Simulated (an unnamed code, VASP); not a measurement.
# One calculation of Zr, two programs

```
Zr
1.0
    -1.84035    1.80415    1.84035
     1.80415   -1.84035    1.84035
     1.87655    1.87655   -1.87655
Zr
1
Direct
  0.00000 0.00000 0.00000
```

Alike in both runs: task single point; functional PBEsol; k mesh 15 × 15 × 15; occupations gaussian, width 0.1 eV; no spin polarisation.

|  | VASP | unnamed code |
| --- | --- | --- |
| version | VASP 6.6.1 | unnamed code |
| potentials or method | VASP PAW PBE potentials, release 64 (Zr_sv), cutoff 520 eV | scalar-relativistic, plane waves, PAW |
| valence electrons in the cell | 12 | 12 |

```tsv
	VASP	unnamed code	unnamed code less VASP
gap on the k mesh at the Fermi level (eV)	none	none	-
pressure (GPa)	-9.9	-10.0	-0.05
traceless stress, the component that is largest in VASP (GPa)	-0.58	-0.57	+0.003
```

VASP's potentials were made for PBE, not for PBEsol. A gap of «none» marks a metal or a gap that the smearing closes. With one functional, cell and mesh, what is left measures potentials, basis and numerics.
